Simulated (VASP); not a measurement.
HfMoC2:

```
Hf Mo C
1.0
    -3.13994   -0.02399   -0.01128
     0.04155    5.44119    0.06529
     1.54451   -0.95677   -5.10888
Hf Mo C
2 2 4
Cartesian
  0.0032 -0.0820 -0.0447
  -1.4822 2.7093 0.1504
  0.0306 3.5552 -2.4713
  -1.5849 0.8553 -2.6077
  -1.5128 4.5442 -1.2521
  -0.0372 1.8149 -1.3503
  -1.6058 2.6500 -3.7831
  -0.0217 0.0430 -3.7787
```

```yaml
Program: VASP 6.6.1
Task: relaxation of cell and atoms
Functional: PBE
Potentials_or_basis: VASP PAW PBE potentials, release 64 (Hf_pv, Mo_sv, C)
Cutoff: 600 eV
k_mesh: 8 × 4 × 8
Occupations: gaussian, width 0.2 eV
Spin: no spin polarisation
```

At the start: pressure 16.2 GPa; volume 10.90 Å³/atom.

Q: How do energy, volume and symmetry change on relaxing?

A: Over 15 steps the energy falls by 102.6 meV/atom and the volume is 11.33 Å³/atom (+4.0 %); space group P1 (No. 1, to 0.1 Å) before, R-3m (No. 166, to 0.1 Å).

Step by step:
```csv
step,energy change (eV),largest force (eV/Å),pressure (GPa),volume (Å³)
1,0.0000,3.3601,16.22,87.18
2,0.2375,0.4561,-25.71,101.80
3,-0.6459,1.0028,-7.01,93.29
4,-0.6471,1.0627,-6.29,93.04
5,-0.7934,0.3832,3.59,89.57
6,-0.8059,0.2768,1.19,90.30
7,-0.8164,0.1682,-0.76,90.88
8,-0.8165,0.1643,-0.59,90.83
9,-0.8196,0.0691,0.40,90.52
10,-0.8196,0.0686,0.43,90.50
11,-0.8205,0.0451,-0.30,90.73
12,-0.8205,0.0476,-0.19,90.70
13,-0.8208,0.0273,0.09,90.61
14,-0.8208,0.0275,0.09,90.61
15,-0.8209,0.0142,-0.05,90.65
```

Final structure:
```cif
data_structure
_symmetry_space_group_name_H-M 'P 1'
_symmetry_Int_Tables_number 1
_cell_length_a 3.1716
_cell_length_b 5.4896
_cell_length_c 5.5195
_cell_angle_alpha 99.552
_cell_angle_beta 106.702
_cell_angle_gamma 89.997
_cell_volume 90.65
loop_
_atom_site_label
_atom_site_type_symbol
_atom_site_fract_x
_atom_site_fract_y
_atom_site_fract_z
_atom_site_occupancy
Hf1 Hf 0.99983 0.00016 0.99997 1
Hf2 Hf 0.49959 0.50009 0.99997 1
Mo1 Mo 0.24996 0.74862 0.50004 1
Mo2 Mo 0.75063 0.25101 0.50001 1
C1 C 0.63053 0.87709 0.26130 1
C2 C 0.13025 0.37681 0.26035 1
C3 C 0.86978 0.62312 0.73966 1
C4 C 0.36941 0.12311 0.73870 1
```

Cost: the PBE cell relaxation behind this (8 atoms in its input) took 2.3 h of wall time on one MPI rank of virtual AMD Turin. Command: `mpirun -np 1 vasp_std > vasp.out`. The host was shared with other jobs.
